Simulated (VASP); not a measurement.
The system is Zn3O.

```
Zn O
1.0
     3.87606    0.00000    0.00000
     0.00000    3.87606    0.00000
     0.00000    0.00000    3.87606
Zn O
3 1
Direct
  0.00000 0.50000 0.50000
  0.50000 0.00000 0.50000
  0.50000 0.50000 0.00000
  0.50000 0.50000 0.50000
```

The cell was generated, and may not be a known phase.

* Program: VASP 6.6.1
* Task: relaxation of cell and atoms
* Functional: PBE
* Potentials or basis: VASP PAW PBE potentials, release 64 (Zn, O)
* Cutoff: 600 eV
* k mesh: 5 × 5 × 5
* Occupations: gaussian, width 0.2 eV
* Spin: no spin polarisation

At the start: pressure 25.4 GPa; volume 14.56 Å³/atom.

Task: How do energy, volume and symmetry change on relaxing?

Result: Over 3 steps the energy falls by 258.1 meV/atom and the volume is 18.59 Å³/atom (+27.7 %); space group Pm-3m (No. 221, to 0.1 Å) before and after.

The path:
| step | energy change (eV) | largest force (eV/Å) | pressure (GPa) | volume (Å³) |
| --- | --- | --- | --- | --- |
| 1 | 0.0000 | 0.0000 | 25.36 | 58.23 |
| 2 | -0.9771 | 0.0000 | -3.26 | 79.89 |
| 3 | -1.0325 | 0.0000 | 0.30 | 74.36 |

Final structure:
```yaml
crystal:
  lattice:
    - [4.20505, 0.00000, 0.00000]
    - [0.00000, 4.20505, 0.00000]
    - [0.00000, 0.00000, 4.20505]
  atoms:
    - { symbol: Zn, position: [0.00000, 0.50000, 0.50000] }
    - { symbol: Zn, position: [0.50000, 0.00000, 0.50000] }
    - { symbol: Zn, position: [0.50000, 0.50000, 0.00000] }
    - { symbol: O, position: [0.50000, 0.50000, 0.50000] }
```

Caveat: the volume moved by over 15 % at a fixed basis, so the end points are rough.

Cost: the PBE cell relaxation behind this (4 atoms in its input) took 36 s on one MPI rank of Intel Xeon (Emerald Rapids). Launch command: `mpirun -np 1 vasp_std > vasp.out`. The host was shared, so the time is rough.
